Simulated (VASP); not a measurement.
Set up this calculation in VASP 6.6.1, as the native input.

```yaml
Task: single point
Functional: PBEsol
Potentials_or_basis: VASP PAW PBE potentials, release 64 (Cu)
Cutoff: 520 eV
k_mesh: 4 × 4 × 4
Occupations: gaussian, width 0.1 eV
Spin: no spin polarisation
Dipole_correction: no
Further_INCAR_settings: LREAL = Auto; ALGO = Fast; EDIFF = 1e-06; NBANDS = 168
```

The structure of Cu lies in POSCAR:

```
Cu
1.0
    0.0000000000      5.3451185674      5.3451185674
    5.3451185674      0.0000000000      5.3451185674
    5.3451185674      5.3451185674      0.0000000000
Cu
27
Direct
    0.0000000000      0.0000000000      0.0000000000
    0.0000000000      0.0000000000      0.3333333333
    0.0000000000      0.0000000000      0.6666666667
    0.0000000000      0.3333333333      0.0000000000
    0.0000000000      0.3333333333      0.3333333333
    0.0000000000      0.3333333333      0.6666666667
    0.0000000000      0.6666666667      0.0000000000
    0.0000000000      0.6666666667      0.3333333333
    0.0000000000      0.6666666667      0.6666666667
    0.3333333333      0.0000000000      0.0000000000
    0.3333333333      0.0000000000      0.3333333333
    0.3333333333      0.0000000000      0.6666666667
    0.3333333333      0.3333333333      0.0000000000
    0.3333333333      0.3333333333      0.3333333333
    0.3333333333      0.3333333333      0.6666666667
    0.3333333333      0.6666666667      0.0000000000
    0.3333333333      0.6666666667      0.3333333333
    0.3333333333      0.6666666667      0.6666666667
    0.6666666667      0.0000000000      0.0000000000
    0.6666666667      0.0000000000      0.3333333333
    0.6666666667      0.0000000000      0.6666666667
    0.6666666667      0.3333333333      0.0000000000
    0.6666666667      0.3333333333      0.3333333333
    0.6666666667      0.3333333333      0.6666666667
    0.6666666667      0.6666666667      0.0000000000
    0.6666666667      0.6666666667      0.3333333333
    0.6666666667      0.6666666667      0.6666666667
```

These files were run (other wordings do the same):

INCAR

```
SYSTEM = Cu
PREC = Accurate ; ENCUT = 520
EDIFF = 1E-6 ; ISMEAR = 0
SIGMA = 0.1 ; LREAL = Auto
LASPH = .TRUE. ; NELM = 100
ALGO = Fast ; ISIF = 2
LWAVE = .FALSE. ; LCHARG = .TRUE.
GGA = PS ; LELF = .TRUE.
LVHAR = .TRUE. ; NBANDS = 168
```

KPOINTS

```
regular mesh
0
G
  4 4 4
  0 0 0
```

Potentials or basis: VASP PAW PBE potentials, release 64 (Cu).

Command:

```console
$ cat potpaw_PBE.64/Cu/POTCAR > POTCAR
$ mpirun -np 1 vasp_std > vasp.out
```

Results of the run:

```json
{
  "Pressure": "0.5 GPa",
  "Band gap on the k mesh": "zero (an odd number of electrons rules out a gap without spin polarisation)"
}
```

Caveat: the PAW data sets were made with another functional, which shifts forces and pressure a little.

Run time: 29 min on 1 thread of Intel(R) Xeon(R) Platinum 8259CL CPU @ 2.50GHz (Skylake/Cascade Lake), with other jobs on the host, peak memory 0.58 GiB.
